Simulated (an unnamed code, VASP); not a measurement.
# One calculation of SnO2, two programs

```
Sn O
1.0
     4.76866    0.00000    0.00000
     0.00000    4.77007    0.00000
     0.00000    0.00000    3.27622
Sn O
2 4
Direct
  0.50000 0.50000 0.50000
  0.00000 0.00000 0.00000
  0.30700 0.30709 0.00000
  0.80700 0.19291 0.50000
  0.19300 0.80709 0.50000
  0.69300 0.69291 0.00000
```

Change from the starting cell: strain along c alone, the other axes held, atoms relaxed: +2.0 %.

Alike in both runs: functional PBEsol; k mesh 6 × 6 × 8; occupations gaussian, width 0.02 eV; no spin polarisation.

The unnamed code relaxed the structure, and its values are those at the end. VASP's run is a single point on that final structure, the one shown.

```csv
,VASP,unnamed code
version,VASP 6.6.1,unnamed code
potentials or method,"VASP PAW PBE potentials, release 64 (Sn_d, O)","scalar-relativistic, plane waves, PAW"
plane-wave cutoff (eV),520,420
valence electrons in the cell,52,52
```

VASP gave:

```
gap on the k mesh at the Fermi level (eV) : 0.64
least direct gap on the mesh (eV)         : 0.64
pressure (GPa)                            : -3.8
rms of the force components (eV/Å)        : 0.005
```

**Question.** Which values does the unnamed code return?

**Answer.** gap on the k mesh at the Fermi level (eV): 0.64; least direct gap on the mesh (eV): 0.64; pressure (GPa): -4.3; rms of the force components (eV/Å): 0.000.

VASP's potentials were made for PBE, not for PBEsol. The unnamed code's warnings: stress scf threshold loose.

Cost of the runs:

- unnamed code: 21 s of wall time on 1 thread of an Arm Neoverse V2, started by `dft run input.yaml --threads 1 --pin off --max-ram 2560MiB --backend cpu --events-out ev --progress --plain --runs-dir out`.

Each time is that of a single run on a host shared with other jobs, which can slow it. The unnamed code's time covers its whole relaxation, of 3 steps. The unnamed code was a development build.
